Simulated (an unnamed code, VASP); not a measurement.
**Fe: VASP beside the unnamed code**

INCAR

```
SYSTEM = Fe
PREC = Accurate
ENCUT = 520
EDIFF = 1E-6
ISMEAR = -1
SIGMA = 0.05
LREAL = .False.
LASPH = .True.
NELM = 150
ALGO = Normal
ISIF = 2
LWAVE = .False.
LCHARG = .False.
ISPIN = 2
MAGMOM = 0.796 0.796 -1.435 -1.435
LORBIT = 11
LMAXMIX = 4
GGA = RE
NBANDS = 28
```

Contents of KPOINTS:

```
Automatic mesh
0
Gamma
  16 16 5
  0 0 0
```

Contents of POSCAR:

```
Fe
1.0
    2.5326058439      0.0000000000      0.0000000000
   -1.2663029220      2.1933009986      0.0000000000
    0.0000000000      0.0000000000      8.3306638013
Fe
4
Direct
    0.0000000000      1.0000000000      1.0000000000
    0.0000000000      1.0000000000      0.5000000000
    0.3333333333      0.6666666667      0.2500000000
    0.6666666667      0.3333333333      0.7500000000
```

Input for the unnamed code:

```yaml
crystal:
  lattice:
    - [2.5326058439, 0.0, 0.0]
    - [-1.266302922, 2.1933009986, 0.0]
    - [0.0, 0.0, 8.3306638013]
  atoms:
    - { symbol: Fe, position: [0.0, 1.0, 1.0], spin: 0.796 }
    - { symbol: Fe, position: [0.0, 1.0, 0.5], spin: 0.796 }
    - { symbol: Fe, position: [0.3333333333, 0.6666666667, 0.25], spin: -1.435 }
    - { symbol: Fe, position: [0.6666666667, 0.3333333333, 0.75], spin: -1.435 }
hamiltonian:
  xc: revpbe
  pseudopotentials:
    kind: paw
    paw:
      Fe: "pseudopotentials/Fe.paw"
basis:
  ecutwfc: 420
  fft_grid_basis: typed
kpoints:
  mp_grid: { grid: [16, 16, 5], shift: [0, 0, 0] }
magnetization:
  spin_polarized: true
scf:
  occupations: { method: fermi_dirac, width: 0.05 }
  lower_state_search: "off"
output:
  stress: true
  write_density: true
  write_potential: true
  elf: true
  volumetric_format: npy
```

Alike in both runs: task single point; functional revPBE; k mesh 16 × 16 × 5; occupations fermi-dirac, width 0.05 eV; collinear spin.

```csv
,VASP,unnamed code
version,VASP 6.6.1,unnamed code
potentials or method,"VASP PAW PBE potentials, release 64 (Fe)","plane waves (420 eV) with PAW, scalar-relativistic"
plane-wave cutoff (eV),520,420
valence electrons in the cell,32,64
```

```csv
,VASP,unnamed code,unnamed code less VASP
pressure (GPa),-7.3,-7.9,-0.66
"traceless stress, the component that is largest in VASP (GPa)",3.17,3.07,-0.104
net moment per atom (μB),0.25,0.28,+0.036
size of the moment on the site where the two differ most (μB),1.55,1.46,-0.097
```

VASP's potentials were made for PBE, not for revPBE. Site moments also hang on the region over which each program counts them. VASP's potentials hold 32 valence electrons a cell and the unnamed code's 64, so a difference there can come from the potentials and not from the codes.
